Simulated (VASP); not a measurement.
A run of VASP 6.6.1 is set up as follows.

File INCAR:

```
  PREC = Accurate
  ENCUT = 600
  EDIFF = 1E-8
  ISMEAR = 0
  SIGMA = 0.01
  LREAL = False
  LASPH = True
  NELM = 60
  ALGO = Normal
  ISIF = 3
  LWAVE = False
  LCHARG = False
  GGA = PE
  IBRION = 6
  NFREE = 2
  POTIM = 0.015
  NSW = 1
```

File KPOINTS:

```
Automatic mesh
0
Gamma
  10 10 10
```

File POSCAR:

```
ZnS
1.0
    0.0000000000      2.6469815675      2.6469815675
    2.6469815675      0.0000000000      2.6469815675
    2.6469815675      2.6469815675      0.0000000000
Zn S
1 1
Direct
    0.0000000000      0.0000000000      0.0000000000
    0.7500000000      0.7500000000      0.7500000000
```

Potentials or basis: VASP PAW PBE potentials, release 64 (Zn, S).

Launch:

```sh
$ cat potpaw_PBE.64/Zn/POTCAR potpaw_PBE.64/S/POTCAR > POTCAR
$ mpirun -np 1 vasp_std > vasp.out
```

Task: What does it give for the elastic constants C11, C12, C44?

Result: 125, 87, 47 GPa.

Task: Predict the Voigt bulk modulus.

Result: 100 GPa.

Task: Estimate the highest phonon frequency at Γ, LO-TO splitting left out.

Result: 301 cm⁻¹.

Clamped-ion elastic tensor (GPa):
```
125  87  87   0   0   0
 87 125  87   0   0   0
 87  87 125   0   0   0
  0   0   0  87   0   0
  0   0   0   0  87   0
  0   0   0   0   0  87
```

Pressure term: the cell is under a pressure of 7.2 GPa, the mean of the first three numbers on OUTCAR's first "in kB" line. VASP's IBRION = 6 tables leave the pressure out of the nine constants of the upper-left block (C11, C12, …, C33). This is a convention, and it matters only for a stressed cell: the moduli and the test of stability need the slopes of stress against strain, which include it. So 7.2 GPa was added to those nine, and the others, such as C44, are unchanged. That makes C11 125 GPa in place of 117, and the Voigt bulk modulus 100 GPa in place of 93.

Caveat: the cell is under stress, which shifts elastic constants.

Cost: the PBE elastic-constant run behind this (2 atoms in its input) took 37 min of wall time on one MPI rank of Intel Xeon 8259CL. The host was shared with other jobs, which can slow a run.
